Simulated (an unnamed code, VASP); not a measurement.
**TiPt3 in VASP and in the unnamed code**

INCAR

```
SYSTEM = TiPt3
  ALGO = Normal
  EDIFF = 1E-7
  EDIFFG = -0.005
  ENCUT = 570
  GGA_COMPAT = .False.
  IBRION = 2
  ISIF = 3
  ISMEAR = 0
  LASPH = .True.
  LCHARG = .False.
  LREAL = .False.
  LWAVE = .False.
  NELM = 120
  NELMIN = 4
  NSW = 70
  PREC = Accurate
  SIGMA = 0.1
```

Contents of KPOINTS:

```
k-points
0
Gamma
  10 10 10
  0 0 0
```

POSCAR

```
TiPt3
1.0
    3.9481842883      0.0000000000      0.0000000000
    0.0000000000      3.9481842883      0.0000000000
    0.0000000000      0.0000000000      3.9481842883
Ti Pt
1 3
Direct
    0.0000000000      0.0000000000      0.0000000000
    0.0000000000      0.5000000000      0.5000000000
    0.5000000000      0.0000000000      0.5000000000
    0.5000000000      0.5000000000      0.0000000000
```

Input for the unnamed code:

```yaml
crystal:
  lattice:
    - [3.9481842883, 0.0, 0.0]
    - [0.0, 3.9481842883, 0.0]
    - [0.0, 0.0, 3.9481842883]
  atoms:
    - { symbol: Ti, position: [0.0, 0.0, 0.0] }
    - { symbol: Pt, position: [0.0, 0.5, 0.5] }
    - { symbol: Pt, position: [0.5, 0.0, 0.5] }
    - { symbol: Pt, position: [0.5, 0.5, 0.0] }
basis:
  ecutwfc: 420
kpoints:
  mp_grid: { grid: [10, 10, 10] }
hamiltonian:
  xc: lda
scf:
  occupations: { method: gaussian, width: 0.1 }
output:
  forces: true
  stress: true
  eigenvalues: true
relax:
  adjacent_minimum: "off"
  f_tol: 0.005
  max_steps: 50
  cell: { stress_tol: 0.05 }
```

Alike in both runs: task relaxation of cell and atoms; functional LDA; k mesh 10 × 10 × 10; occupations gaussian, width 0.1 eV; no spin polarisation.

|  | VASP | unnamed code |
| --- | --- | --- |
| version | VASP 6.6.1 | unnamed code |
| potentials or method | VASP PAW LDA potentials, release 64 (Ti_sv, Pt_sv_GW) | scalar-relativistic, plane waves, PAW |
| plane-wave cutoff (eV) | 570 | 420 |
| valence electrons in the cell | 66 | 66 |

|  | VASP | unnamed code | unnamed code less VASP |
| --- | --- | --- | --- |
| gap on the k mesh at the Fermi level, each at its own relaxed structure (eV) | none | none | - |
| relaxed volume (Å³/atom) | 14.53 | 14.52 | -0.005 |
| relaxed length of the cell vector where the two differ most in proportion (Å) | 3.873 | 3.873 | -0.0004 |

LDA's correlation is that of Perdew and Zunger in VASP and of Perdew and Wang (1992) in the unnamed code. A gap of «none» marks a metal or a gap that the smearing closes.

Spin-orbit coupling is off throughout.

How long it took:

- unnamed code: 44 s of wall time on 1 thread of an Intel Xeon at 2.7 GHz, started by `dft run input.yaml --threads 1 --pin off --max-ram 2560MiB --backend cpu --events-out ev --progress --plain --runs-dir out`.

Each time is that of a single run on a shared host, so it is rough. The unnamed code's time covers its whole relaxation, of 6 steps. The unnamed code was a development build. These times show the scale of the cost.
